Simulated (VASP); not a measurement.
A run of VASP 6.6.1 is set up as follows.

POSCAR

```
LaOs3
1.0
    4.1470735563      0.0000000000      0.0000000000
    0.0000000000      4.1470735563      0.0000000000
    0.0000000000      0.0000000000      4.1470735563
La Os
1 3
Direct
    0.0000000000      0.0000000000      0.0000000000
    0.0000000000      0.5000000000      0.5000000000
    0.5000000000      0.5000000000      0.0000000000
    0.5000000000      0.0000000000      0.5000000000
```

INCAR.step1

```
SYSTEM = LaOs3
PREC = Accurate
ENCUT = 520
EDIFF = 1E-5
ISMEAR = 0
SIGMA = 0.05
LREAL = .FALSE.
LASPH = .TRUE.
NELM = 60
ALGO = Normal
ISIF = 2
LWAVE = .TRUE.
GGA = PE
NBANDS = 26
KPAR = 4
```

File INCAR.step2:

```
SYSTEM = LaOs3
PREC = Accurate
ENCUT = 520
EDIFF = 1E-6
ISMEAR = 0
SIGMA = 0.05
LREAL = .FALSE.
LASPH = .TRUE.
NELM = 60
ALGO = Normal
ISIF = 2
LWAVE = .FALSE.
LCHARG = .TRUE.
GGA = PE
LHFCALC = .TRUE.
HFSCREEN = 0.2079
PRECFOCK = Normal
LVHAR = .TRUE.
ISTART = 1
NBANDS = 26
KPAR = 4
```

KPOINTS

```
Automatic mesh
0
G
  6 6 6
  0 0 0
```

Potentials or basis: VASP PAW PBE potentials, release 64 (La, Os).

Run with:

```console
$ cat potpaw_PBE.64/La/POTCAR potpaw_PBE.64/Os/POTCAR > POTCAR
$ cp INCAR.step1 INCAR
$ mpirun -np 4 vasp_std > vasp.out
$ cp INCAR.step2 INCAR
$ mpirun -np 4 vasp_std > vasp.out
```

(1) Predict the band gap on the k mesh.

(2) Predict the pressure.

Results:

(1) zero (an odd number of electrons rules out a gap without spin polarisation).

(2) -4.6 GPa.

Caveat: the cell stands under tension; the PAW data sets were made with another functional, which shifts forces and pressure a little; spin-orbit coupling is left out, which moves the levels of the heavy elements.

The HSE06 single point behind this (4 atoms in its input) took 2.3 h of wall time on 4 MPI ranks of Intel Xeon Platinum 8488C (Sapphire Rapids). The host was shared with other jobs, which can slow a run.
